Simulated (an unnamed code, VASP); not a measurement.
## Sn in VASP and in the unnamed code

Contents of INCAR:

```
ALGO = Normal
EDIFF = 1E-8
ENCUT = 400
GGA = PE
GGA_COMPAT = F
ISIF = 2
ISMEAR = -1
LASPH = T
LCHARG = F
LEFG = T
LREAL = F
LWAVE = F
NBANDS = 21
NELM = 120
PREC = Accurate
SIGMA = 0.05
```

KPOINTS

```
k-points
0
Gamma
  15 15 15
```

File POSCAR:

```
Sn
1.0
   -2.8575330000      2.8575330000      1.5906500000
    2.8575330000     -2.8575330000      1.5906500000
    2.8575330000      2.8575330000     -1.5906500000
Sn
2
Direct
    0.0000000000      0.0000000000      0.0000000000
    0.7500000000      0.2500000000      0.5000000000
```

Input for the unnamed code:

```yaml
crystal:
  lattice:
    - [-2.857533, 2.857533, 1.59065]
    - [2.857533, -2.857533, 1.59065]
    - [2.857533, 2.857533, -1.59065]
  atoms:
    - { symbol: Sn, position: [0.0, 0.0, 0.0] }
    - { symbol: Sn, position: [0.75, 0.25, 0.5] }
kpoints:
  mp_grid: { grid: [15, 15, 15] }
scf:
  occupations: { method: fermi_dirac, width: 0.05 }
hamiltonian:
  xc: pbe
  pseudopotentials: { kind: all_electron, datasets: crystal }
output:
  forces: true
  stress: true
  eigenvalues: true
  efg: { contact_densities: true }
```

Change from the starting cell: equal xx and yy strain of -2 %, crystal datasets.

Alike in both runs: task electric field gradients; functional PBE; k mesh 15 × 15 × 15; occupations fermi-dirac, width 0.05 eV; no spin polarisation.

```csv
,VASP,unnamed code
version,VASP 6.6.1,unnamed code
potentials or method,"VASP PAW PBE potentials, release 64 (Sn_d), cutoff 400 eV","all-electron PAW with datasets made for the crystal, scalar-relativistic"
```

```csv
,VASP,unnamed code,unnamed code less VASP
pressure (GPa),5.3,5.4,+0.07
"traceless stress, the component that is largest in VASP (GPa)",-1.61,-1.61,-0.002
size of Vzz on the site where it differs most (V/Å²),54.2,55.5,+1.26
```

The unnamed code ran all-electron here, and VASP with PAW potentials.

Cost of the runs:

|  | VASP | unnamed code |
| --- | --- | --- |
| wall time | not given | 41 s |
| run on | 1 core | 1 thread |
| processor | virtual AMD Turin | Arm Neoverse V1 |
| launch command | `mpirun -np 1 vasp_std > vasp.out` | `dft run input.yaml --threads 1 --pin off --max-ram 3072MiB --backend cpu --events-out ev --progress --plain --runs-dir out` |

Each run was timed once on a shared host, so it is rough. A run may also have computed things that aren't shown. The unnamed code was a development build. These times show the scale of the cost.
